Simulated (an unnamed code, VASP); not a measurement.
## ZnInGaO4 in VASP and in the unnamed code

```
CELL_PARAMETERS angstrom
1.67809 0.96884 8.70377
-1.67809 0.96884 8.70377
0.00000 -1.93769 8.70377
ATOMIC_POSITIONS crystal
Zn 0.21881 0.21881 0.21881
In 0.00308 0.00308 0.00308
Ga 0.78705 0.78705 0.78705
O 0.29527 0.29527 0.29527
O 0.71123 0.71123 0.71123
O 0.12104 0.12104 0.12104
O 0.86353 0.86353 0.86353
```

Alike in both runs: functional PBE; k mesh 12 × 12 × 12; occupations gaussian, width 0.02 eV; no spin polarisation.

The unnamed code relaxed the structure, and its values are those at the end. VASP's run is a single point on that final structure, the one shown.

|  | VASP | unnamed code |
| --- | --- | --- |
| version | VASP 6.6.1 | unnamed code |
| potentials or method | VASP PAW PBE potentials, release 64 (Zn, In_d, Ga_d, O) | scalar-relativistic, plane waves, PAW |
| plane-wave cutoff (eV) | 520 | 420 |
| valence electrons in the cell | 62 | 62 |

|  | VASP | unnamed code | unnamed code less VASP |
| --- | --- | --- | --- |
| gap on the k mesh at the Fermi level (eV) | 1.09 | 1.11 | +0.017 |
| least direct gap on the mesh (eV) | 1.09 | 1.11 | +0.017 |
| pressure (GPa) | 0.6 | 0.0 | -0.63 |
| rms of the force components (eV/Å) | 0.004 | 0.001 | -0.0033 |

How long it took:

|  | VASP | unnamed code |
| --- | --- | --- |
| wall time | not given | 285 s |
| run on | 1 core | 2 threads |
| processor | Intel Xeon 6975P-C (Granite Rapids) | Arm Neoverse V1 |
| launch command | `mpirun -np 1 vasp_std > vasp.out` | `dft run input.yaml --threads 2 --pin off --max-ram 5120MiB --backend cpu --events-out ev --progress --plain --runs-dir out` |

Each time is that of a single run on a shared host, so it is rough. The unnamed code's time covers its whole relaxation, of 7 steps. The unnamed code was a development build. These times show the scale of the cost.
